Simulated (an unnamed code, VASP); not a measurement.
**Two plane-wave programs on NiSO**

```
Ni O S
1.0
     3.04822    0.00762    0.00000
    -1.51751    2.63602    0.00000
     0.00000    0.00000   28.72924
Ni O S
1 1 1
Direct
  0.00030 0.00000 0.31747
  0.33386 0.66666 0.34838
  0.66584 0.33333 0.27396
```

Change from the starting cell: shear_xy strain +0.5%.

Alike in both runs: task single point; functional PBE; k mesh 12 × 12 × 1; occupations fermi-dirac, width 0.02 eV; no spin polarisation.

|  | VASP | unnamed code |
| --- | --- | --- |
| version | VASP 6.6.1 | unnamed code |
| potentials or method | VASP PAW PBE potentials, release 64 (Ni, O, S) | plane waves, PAW |
| plane-wave cutoff (eV) | 520 | 420 |
| valence electrons in the cell | 22 | 30 |

|  | VASP | unnamed code | unnamed code less VASP |
| --- | --- | --- | --- |
| rms of the force components (eV/Å) | 0.136 | 0.132 | -0.0042 |

Atom by atom the forces differ by 0.006 eV/Å (rms over components). VASP's potentials hold 22 valence electrons a cell and the unnamed code's 30, so a difference there can come from the potentials and not from the codes.

How long it took:

- unnamed code: 18 s of wall time on 4 threads of an AMD EPYC (Zen 3), started by `dft run input.yaml --threads 4 --pin off --max-ram 5529MiB --backend cpu --events-out ev --progress --plain --runs-dir out`.

Each run was timed once on a shared host, so it is rough. A run may also have computed things that aren't shown. The unnamed code was a development build. These times show the scale of the cost.
